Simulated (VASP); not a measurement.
Set up this calculation in VASP 6.6.1, as the native input.

* Task: single point
* Functional: PBE
* Potentials or basis: VASP PAW PBE potentials, release 64 (Ti_sv, N)
* Cutoff: 600 eV
* k mesh: 16 × 16 × 16
* Occupations: gaussian, width 0.1 eV
* Spin: no spin polarisation
* Dipole correction: no
* Further INCAR settings: ALGO = Normal; EDIFF = 1e-06; NBANDS = 16

The structure of TiN lies in POSCAR:

```
TiN
1.0
    0.0000000000      2.1234542446      2.1234542446
    2.1234542446      0.0000000000      2.1234542446
    2.1234542446      2.1234542446      0.0000000000
Ti N
1 1
Direct
    0.0000000000      0.0000000000      0.0000000000
    0.5000000000      0.5000000000      0.5000000000
```

The input as run:

INCAR

```
  PREC = Accurate
  ENCUT = 600
  EDIFF = 1E-6
  ISMEAR = 0
  SIGMA = 0.1
  LREAL = F
  LASPH = T
  NELM = 120
  ALGO = Normal
  ISIF = 2
  LWAVE = F
  LCHARG = F
  GGA = PE
  NBANDS = 16
  GGA_COMPAT = F
```

KPOINTS

```
Automatic mesh
0
Gamma
  16 16 16
```

Potentials or basis: VASP PAW PBE potentials, release 64 (Ti_sv, N).

The run is started by

```console
$ cat potpaw_PBE.64/Ti_sv/POTCAR potpaw_PBE.64/N/POTCAR > POTCAR
$ mpirun -np 1 vasp_std > vasp.out
```

It gave:

```json
{
  "Pressure": "0.3 GPa",
  "Band gap on the k mesh": "zero (an odd number of electrons rules out a gap without spin polarisation)"
}
```

Caveat: an odd number of electrons without spin polarisation forces a metal; a magnetic or distorted state may lie lower.

It took 42 s on 1 thread of Intel(R) Xeon(R) Processor (Emerald Rapids), on a shared host, peak memory 0.18 GiB.
